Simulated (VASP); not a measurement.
## TePb: single point with PBEsol

Crystal: TePb.

```xyz
2
Lattice="3.8312 0.0065 0.0400 0.0065 3.8442 0.0096 0.0400 0.0096 3.8809" Properties=species:S:1:pos:R:3 pbc="T T T"
Te    1.9389    1.9301    1.9652
Pb    0.0000    0.0000    0.0000
```

This cell differs from its parent crystal: strained.

```yaml
Program: VASP 6.6.1
Task: single point
Functional: PBEsol
Potentials_or_basis: VASP PAW PBE potentials, release 64 (Te, Pb_d)
Cutoff: 500 eV
k_mesh: 10 × 10 × 10
Occupations: gaussian, width 0.1 eV
Spin: no spin polarisation
Dipole_correction: no
Further_INCAR_settings: ALGO = Normal; EDIFF = 1e-06; NBANDS = 17
```

- Pressure: 2.3 GPa
- Band gap on the k mesh: zero (bands 10 and 11 overlap by 1.77 eV)

Stress tensor (GPa, compression positive):
```
 2.37 -0.05 -0.41
-0.05  2.33 -0.10
-0.41 -0.10  2.10
```

Levels at points of the mesh, in eV from the Fermi level:
| k point | band 8 | band 9 | band 10 | band 11 | band 12 | band 13 |
| --- | --- | --- | --- | --- | --- | --- |
| (0.00, 0.00, 0.00) | -1.91 | -1.73 | -1.63 | 3.85 | 3.94 | 5.94 |
| (0.50, 0.00, 0.00) | -0.51 | -0.12 | -0.03 | 0.36 | 2.42 | 2.59 |
| (0.00, 0.50, 0.00) | -0.46 | -0.17 | 0.02 | 0.39 | 2.38 | 2.66 |
| (0.50, 0.50, 0.00) | -4.99 | -4.98 | 0.28 | 3.77 | 4.05 | 4.16 |
| (0.00, 0.00, 0.50) | -0.39 | -0.07 | 0.00 | 0.48 | 2.52 | 2.59 |
| (0.50, 0.00, 0.50) | -5.03 | -4.97 | 0.36 | 4.00 | 4.12 | 4.24 |
| (0.00, 0.50, 0.50) | -5.02 | -5.00 | 0.39 | 3.95 | 4.22 | 4.35 |
| (0.50, 0.50, 0.50) | -2.83 | -2.79 | -2.73 | -1.38 | -1.33 | -1.26 |

It took 8.7 min on 1 thread of AMD EPYC 7R13, with other jobs on the host, peak memory 0.51 GiB.

Caveat: the cell differs from its parent crystal (strained); the PAW data sets were made with another functional, which shifts forces and pressure a little; spin-orbit coupling is left out, which moves the levels of the heavy elements.
